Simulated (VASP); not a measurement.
# Ca (Fd-3m) in VASP: notebook

The runs below take Ca through single point, relaxation of cell and atoms, with PBEsol.

Everything below comes from runs of VASP 6.6.1. Logs are shortened: lines on timing, memory, paths and dates and some standing lists are left out, and cuts for length are marked.

### Step 1. The cell of the first run

It takes space group Fd-3m (No. 227, cubic). The conventional cell has a = 8.437 Å, b = 8.437 Å, c = 8.437 Å, α = 90.00°, β = 90.00°, γ = 90.00°. Within 4.8 Å of Ca (site symmetry -43m) lie 4 Ca at 3.65 Å.

This isn't the form of Ca at room conditions, which is fcc.

### Step 2. Single point, PBEsol

INCAR reads:

```
  PREC = Accurate
  ENCUT = 520
  EDIFF = 1E-6
  ISMEAR = 0
  SIGMA = 0.1
  LREAL = False
  LASPH = True
  NELM = 80
  ALGO = Fast
  ISIF = 2
  LWAVE = False
  LCHARG = True
  GGA = PS
  LELF = True
  LVHAR = True
  NBANDS = 17
```

KPOINTS reads:

```
Automatic mesh
0
Gamma
  12 12 12
```

POSCAR reads:

```
Ca
1.0
    0.0000000000      4.2186036771      4.2186036771
    4.2186036771      0.0000000000      4.2186036771
    4.2186036771      4.2186036771      0.0000000000
Ca
2
Direct
    0.5000000000      0.5000000000      0.5000000000
    0.7500000000      0.7500000000      0.7500000000
```

Potentials or basis: VASP PAW PBE potentials, release 64 (Ca_sv).

Launch:

```sh
$ cat potpaw_PBE.64/Ca_sv/POTCAR > POTCAR
$ mpirun -np 1 vasp_std > vasp.out
```

OUTCAR:

```text
PREC = Accurate
   ENCUT = 520
   EDIFF = 1E-6
   ISMEAR = 0
   LREAL = False
   LASPH = True
   NELM = 80
   ISIF = 2
   GGA = PS

 ion  position               nearest neighbor table
   1  0.500  0.500  0.500-
   2  0.750  0.750  0.750-

  LATTYP: Found a face centered cubic cell.
 ALAT       =     8.4372073542

  Lattice vectors:

 A1 = (   0.0000000000,   4.2186036771,   4.2186036771)
 A2 = (   4.2186036771,   0.0000000000,   4.2186036771)
 A3 = (   4.2186036771,   4.2186036771,   0.0000000000)

Analysis of symmetry for initial positions (statically):
=====================================================================
 Subroutine PRICEL returns:
 Original cell was already a primitive cell.

 Routine SETGRP: Setting up the symmetry group for a
 face centered cubic supercell.

 Subroutine GETGRP returns: Found 48 space group operations
 (whereof 24 operations were pure point group operations)
 out of a pool of 48 trial point group operations.

The static configuration has the point symmetry T_d .
 The point group associated with its full space group is O_h .

Analysis of symmetry for dynamics (positions and initial velocities):
=====================================================================
 Subroutine PRICEL returns:
 Original cell was already a primitive cell.

 Routine SETGRP: Setting up the symmetry group for a
 face centered cubic supercell.

 Subroutine GETGRP returns: Found 48 space group operations
 (whereof 24 operations were pure point group operations)
 out of a pool of 48 trial point group operations.

The dynamic configuration has the point symmetry T_d .
 The point group associated with its full space group is O_h .

 Subroutine INISYM returns: Found 48 space group operations
 (whereof 24 operations are pure point group operations),
 and found     1 'primitive' translations

----------------------------------------------------------------------------------------

                                     Primitive cell

  volume of cell :     150.1537

  direct lattice vectors                    reciprocal lattice vectors
     0.000000000  4.218603677  4.218603677    -0.118522629  0.118522629  0.118522629
     4.218603677  0.000000000  4.218603677     0.118522629 -0.118522629  0.118522629
     4.218603677  4.218603677  0.000000000     0.118522629  0.118522629 -0.118522629

  length of vectors
     5.966006534  5.966006534  5.966006534     0.205287216  0.205287216  0.205287216

  position of ions in fractional coordinates (direct lattice)
     0.500000000  0.500000000  0.500000000
     0.750000000  0.750000000  0.750000000

  ion indices of the primitive-cell ions
   primitive index   ion index
                 1           1
                 2           2

----------------------------------------------------------------------------------------

 KPOINTS: Automatic mesh

Automatic generation of k-mesh.
 Grid dimensions read from file:
 generate k-points for:   12   12   12

 Generating k-lattice:

  Cartesian coordinates                     Fractional coordinates (reciprocal lattice)
    -0.009876886  0.009876886  0.009876886     0.083333333  0.000000000  0.000000000
     0.009876886 -0.009876886  0.009876886     0.000000000  0.083333333  0.000000000
     0.009876886  0.009876886 -0.009876886     0.000000000  0.000000000  0.083333333

  Length of vectors
     0.017107268  0.017107268  0.017107268

  Shift w.r.t. Gamma in fractional coordinates (k-lattice)
     0.000000000  0.000000000  0.000000000

 Subroutine IBZKPT returns following result:
 ===========================================

 Found     72 irreducible k-points:

 Following reciprocal coordinates:
            Coordinates               Weight
  0.000000  0.000000  0.000000      1.000000
  0.083333  0.000000  0.000000      8.000000
  0.166667  0.000000  0.000000      8.000000
  0.250000  0.000000  0.000000      8.000000
  0.333333  0.000000  0.000000      8.000000
  0.416667  0.000000  0.000000      8.000000
[... 16 lines left out ...]
  0.500000  0.166667  0.000000     24.000000
 -0.416667  0.166667  0.000000     24.000000
 [... further k-points ...]
   k-points           NKPTS =     72   k-points in BZ     NKDIM =     72   number of bands    NBANDS=     17
   number of dos      NEDOS =    301   number of ions     NIONS =      2
   total plane-waves  NPLWV = 110592
   dimension x,y,z NGX =    48 NGY =   48 NGZ =   48
   dimension x,y,z NGXF=    96 NGYF=   96 NGZF=   96
   ions per type =               2
   NGX,Y,Z   is equivalent  to a cutoff of  13.38, 13.38, 13.38 a.u.
   NGXF,Y,Z  is equivalent  to a cutoff of  26.75, 26.75, 26.75 a.u.
 SYSTEM =  unknown system
   PREC   = accura    normal or accurate (medium, high low for compatibility)
   ISTART =      0    job   : 0-new  1-cont  2-samecut
   ICHARG =      2    charge: 1-file 2-atom 10-const
   ISPIN  =      1    spin polarized calculation?
   LNONCOLLINEAR =      F non collinear calculations
   LSORBIT =      F    spin-orbit coupling
   LASPH  =      T    aspherical Exc in radial PAW
   ENCUT  =  520.0 eV  38.22 Ry    6.18 a.u.  11.09 11.09 11.09*2*pi/ulx,y,z
   NELM   =     80;   NELMIN=  2; NELMDL= -5     # of ELM steps
   EDIFF  = 0.1E-05   stopping-criterion for ELM
   LREAL  =      F    real-space projection
   EDIFFG = 0.1E-04   stopping-criterion for IOM
   NSW    =      0    number of steps for IOM
   IBRION =     -1    ionic relax: 0-MD 1-quasi-New 2-CG
   NFREE  =      0    steps in history (QN), initial steepest desc. (CG)
   ISIF   =      2    stress and relaxation
   ISYM   =      2    0-nonsym 1-usesym 2-fastsym
   POTIM  = 0.5000    time-step for ionic-motion
   TEBEG  =    0.0;   TEEND  =   0.0 temperature during run
   PSTRESS=    0.0 pullay stress
   NELECT =      20.0000    total number of electrons
   NUPDOWN=      -1.0000    fix difference up-down
   EMIN   =  10.00;   EMAX   =-10.00  energy-range for DOS
   EFERMI =   0.00;   METHOD = LEGACY
   ISMEAR =     0;   SIGMA  =   0.10  broadening in eV -4-tet -1-fermi 0-gaus
   EFERMI_NEDOS =   21; number of points for ismear=-14 and -15
   IALGO  =     68    algorithm
   IMIX   =      4    mixing-type and parameters
     AMIX     =   0.40;   BMIX     =  1.00
     AMIX_MAG =   1.60;   BMIX_MAG =  1.00
  volume/ion in A,a.u.               =      75.08       506.64
  Fermi-wavevector in a.u.,A,eV,Ry     =   0.836064  1.579932  9.510510  0.699003
  Thomas-Fermi vector in A             =   1.949726
   LORBIT       =      0    0 simple, 1 ext, 2 COOP (PROOUT), +10 PAW based schemes
   GGA     = PS    functional components
   LHFCALC =     F    Hartree Fock is set to
   AEXX    =    0.0000 exact exchange contribution
   IVDW    =     0    specifies the selected vdW correction
   LEPSILON=     F    determine dielectric tensor
   LRPA    =     F    only Hartree local field effects (RPA)
 non-spin polarized calculation
 RMM-DIIS sequential band-by-band and
 Gauss-broadening in eV      SIGMA  =   0.10
  energy-cutoff  :      520.00
  volume of cell :      150.15
 maximum number of plane-waves:      4088
 NGX is ok and might be reduce to    48

 number of electron      20.0000000 magnetization

 Free energy of the ion-electron system (eV)
  ---------------------------------------------------
  ext. energy  EPLUGINS =         0.00000000
  ---------------------------------------------------
  free energy    TOTEN  =        -2.05788044 eV

  energy without entropy =       -2.03966782  energy(sigma->0) =       -2.04877413

 E-fermi :  -0.0047     XC(G=0):  -6.0438

 val. band max:       -0.0128749931   @ k =  -0.4167   0.3333   0.0833
 cond. band min:       0.0014313269   @ k =  -0.1667   0.2500   0.0833
 fundamental gap:      0.0143063199
 Fermi energy:        -0.0047497269

 k-point     1 :       0.0000    0.0000    0.0000
  band No.  band energies     occupation
      1     -42.9766      2.00000
      2     -42.9551      2.00000
      3     -24.0400      2.00000
      4     -24.0400      2.00000
      5     -24.0400      2.00000
      6     -23.9667      2.00000
[... 9 lines left out ...]
     16       1.4261      0.00000
     17       1.4261      0.00000

 k-point     2 :       0.0833    0.0000    0.0000
  band No.  band energies     occupation
      1     -42.9763      2.00000
      2     -42.9553      2.00000
      3     -24.0405      2.00000
      4     -24.0405      2.00000
      5     -24.0397      2.00000
      6     -23.9671      2.00000
[... 9 lines left out ...]
     16       1.4280      0.00000
     17       1.4280      0.00000

 k-point     3 :       0.1667    0.0000    0.0000
  band No.  band energies     occupation
      1     -42.9755      2.00000
      2     -42.9561      2.00000
      3     -24.0418      2.00000
      4     -24.0418      2.00000
      5     -24.0390      2.00000
      6     -23.9680      2.00000
[... 9 lines left out ...]
     16       1.4437      0.00000
     17       1.4437      0.00000

 k-point     4 :       0.2500    0.0000    0.0000
  band No.  band energies     occupation
      1     -42.9743      2.00000
      2     -42.9573      2.00000
      3     -24.0435      2.00000
      4     -24.0435      2.00000
      5     -24.0379      2.00000
      6     -23.9693      2.00000
[... 9 lines left out ...]
     16       1.4967      0.00000
     17       1.4968      0.00000
[... 343 lines left out ...]
      1     -42.9715      2.00000
      2     -42.9601      2.00000
      3     -24.0496      2.00000
      4     -24.0483      2.00000
      5     -24.0284      2.00000
      6     -23.9791      2.00000
[... 9 lines left out ...]
     16       1.5839      0.00000
     17       1.6891      0.00000

 k-point    23 :       0.5000    0.1667    0.0000
  band No.  band energies     occupation
      1     -42.9705      2.00000
      2     -42.9612      2.00000
      3     -24.0510      2.00000
      4     -24.0486      2.00000
      5     -24.0271      2.00000
      6     -23.9804      2.00000
[... 9 lines left out ...]
     16       1.7136      0.00000
     17       1.7523      0.00000

 k-point    24 :      -0.4167    0.1667    0.0000
  band No.  band energies     occupation
      1     -42.9703      2.00000
      2     -42.9613      2.00000
      3     -24.0516      2.00000
      4     -24.0480      2.00000
      5     -24.0273      2.00000
      6     -23.9802      2.00000
[... 9 lines left out ...]
     16       1.6856      0.00000
     17       1.8351      0.00000

 [... further k-points ...]

------------------------ aborting loop because EDIFF is reached ----------------------------------------

  FORCE on cell =-STRESS in cart. coord.  units (eV):
  Direction    XX          YY          ZZ          XY          YZ          ZX
  --------------------------------------------------------------------------------------
  -------------------------------------------------------------------------------------
  Total       -0.0071671     -0.0071671     -0.0071671     -0.0000000      0.0000000     -0.0000000
  in kB       -0.0764749     -0.0764749     -0.0764749     -0.0000000      0.0000000     -0.0000000
  external PRESSURE =      -0.0764749 kB  Pullay stress =       0.0000000 kB

 VOLUME and BASIS-vectors are now :
 -----------------------------------------------------------------------------
  energy-cutoff  :      520.00
  volume of cell :      150.15
      direct lattice vectors                 reciprocal lattice vectors
     0.000000000  4.218603677  4.218603677    -0.118522629  0.118522629  0.118522629
     4.218603677  0.000000000  4.218603677     0.118522629 -0.118522629  0.118522629
     4.218603677  4.218603677  0.000000000     0.118522629  0.118522629 -0.118522629

 POSITION                                       TOTAL-FORCE (eV/Angst)
 -----------------------------------------------------------------------------------
      4.21860      4.21860      4.21860         0.000000      0.000000      0.000000
      6.32791      6.32791      6.32791        -0.000000     -0.000000     -0.000000
 -----------------------------------------------------------------------------------
    total drift:                               -0.000000     -0.000000     -0.000000

  FREE ENERGIE OF THE ION-ELECTRON SYSTEM (eV)
  ---------------------------------------------------
  free  energy   TOTEN  =        -2.0578804375 eV

  energy  without entropy=       -2.0396678167  energy(sigma->0) =       -2.04877413
```

It took 5.7 min on 1 thread of Intel Xeon 6975P-C (Granite Rapids), shared host; peak memory 0.4 GiB.

What came out:

| Item | Value |
| --- | --- |
| Free energy | -2.0579 eV |
| Pressure | 0.0 GPa |
| Band gap on the k mesh | zero (bands 10 and 11 overlap by 0.82 eV) |

Caveat: the PAW data sets were made with another functional, which shifts forces and pressure a little.

### Step 3. Single point, PBEsol

INCAR reads:

```
SYSTEM = Ca
  PREC = Accurate
  ENCUT = 520
  EDIFF = 1E-7
  ISMEAR = 0
  SIGMA = 0.1
  LREAL = .False.
  LASPH = .True.
  NELM = 60
  ALGO = Fast
  ISIF = 2
  LWAVE = .False.
  LCHARG = .True.
  GGA = PS
  LELF = .True.
  LVHAR = .True.
  NBANDS = 17
```

KPOINTS reads:

```
regular mesh
0
Gamma
  14 14 14
  0 0 0
```

POSCAR is that of step 2.

Potentials or basis: VASP PAW PBE potentials, release 64 (Ca_sv).

Launch:

```sh
$ cat potpaw_PBE.64/Ca_sv/POTCAR > POTCAR
$ mpirun -np 1 vasp_std > vasp.out
```

Wall time 11 min (1 thread of Intel Xeon 6975P-C (Granite Rapids), shared host); peak memory 0.46 GiB.

The run converged. Its results:

```
Free energy            : -2.0580 eV
Pressure               : 0.0 GPa
Band gap on the k mesh : zero (bands 10 and 11 overlap by 0.84 eV)
```

Levels at points of the mesh, in eV from the Fermi level:
| k point | band 8 | band 9 | band 10 | band 11 | band 12 | band 13 |
| --- | --- | --- | --- | --- | --- | --- |
| (0.00, 0.00, 0.00) | -23.96 | -3.07 | 0.63 | 0.63 | 0.63 | 0.84 |
| (0.50, 0.00, 0.00) | -23.96 | -1.89 | -0.90 | 0.71 | 0.71 | 0.72 |
| (0.50, 0.50, 0.00) | -23.95 | -1.06 | -1.06 | 0.17 | 0.17 | 0.81 |

Caveat: the PAW data sets were made with another functional, which shifts forces and pressure a little.

### Step 4. Relaxation of cell and atoms, PBEsol

This run uses another cell than the first one, of 49.54 Å³/atom.

INCAR reads:

```
SYSTEM = Ca
  PREC = Accurate
  ENCUT = 600
  EDIFF = 1E-6
  ISMEAR = 0
  SIGMA = 0.1
  LREAL = .FALSE.
  LASPH = .TRUE.
  NELM = 100
  ALGO = Fast
  ISIF = 3
  LWAVE = .FALSE.
  LCHARG = .FALSE.
  GGA = PS
  IBRION = 2
  NSW = 100
  EDIFFG = -0.01
```

KPOINTS reads:

```
regular mesh
0
G
  14 14 14
  0 0 0
```

POSCAR reads:

```
Ca
1.0
    0.0000000000      3.6726468674      3.6726468674
    3.6726468674      0.0000000000      3.6726468674
    3.6726468674      3.6726468674      0.0000000000
Ca
2
Direct
    0.5000000000      0.5000000000      0.5000000000
    0.7500000000      0.7500000000      0.7500000000
```

Launch:

```sh
$ cat potpaw_PBE.64/Ca_sv/POTCAR > POTCAR
$ mpirun -np 1 vasp_std > vasp.out
```

Wall time 15 min (1 thread of Intel Xeon 6975P-C (Granite Rapids), shared host); peak memory 0.39 GiB.

The run converged. Its results:

```
Free energy                           : -2.0523 eV
Relaxed volume                        : 75.21 Å³/atom
Relaxed cell                          : a = 5.970 Å, b = 5.970 Å, c = 5.970 Å, α = 60.00°, β = 60.00°, γ = 60.00°
Space group after relaxing (to 0.1 Å) : Fd-3m (No. 227)
Energy gained by relaxing             : 163.7 meV/atom
Ionic steps                           : 4
Pressure after relaxing               : 0.0 GPa
Band gap on the k mesh                : zero (bands 10 and 11 overlap by 0.84 eV)
```

Step by step:
| step | energy change (eV) | largest force (eV/Å) | pressure (GPa) | volume (Å³) |
| --- | --- | --- | --- | --- |
| 1 | 0.0000 | 0.0000 | 2.30 | 99.08 |
| 2 | -0.1321 | 0.0000 | 1.71 | 109.62 |
| 3 | -0.3213 | 0.0000 | 0.14 | 145.69 |
| 4 | -0.3275 | 0.0000 | -0.02 | 150.43 |

Final structure:
```cif
data_structure
_symmetry_space_group_name_H-M 'P 1'
_symmetry_Int_Tables_number 1
_cell_length_a 5.9696
_cell_length_b 5.9696
_cell_length_c 5.9696
_cell_angle_alpha 60.000
_cell_angle_beta 60.000
_cell_angle_gamma 60.000
_cell_volume 150.43
loop_
_atom_site_label
_atom_site_type_symbol
_atom_site_fract_x
_atom_site_fract_y
_atom_site_fract_z
_atom_site_occupancy
Ca1 Ca 0.50000 0.50000 0.50000 1
Ca2 Ca 0.75000 0.75000 0.75000 1
```

Levels at points of the mesh, in eV from the Fermi level:
```csv
k point,band 8,band 9,band 10,band 11,band 12,band 13
"(0.00, 0.00, 0.00)",-23.97,-3.07,0.63,0.63,0.63,0.84
"(0.50, 0.00, 0.00)",-23.96,-1.89,-0.90,0.71,0.71,0.73
"(0.50, 0.50, 0.00)",-23.95,-1.06,-1.06,0.17,0.17,0.81
```

Caveat: the volume moved by over 15 % at a fixed basis, so the end points are rough; the PAW data sets were made with another functional, which shifts forces and pressure a little.

(Continued in part 2 of 2.)
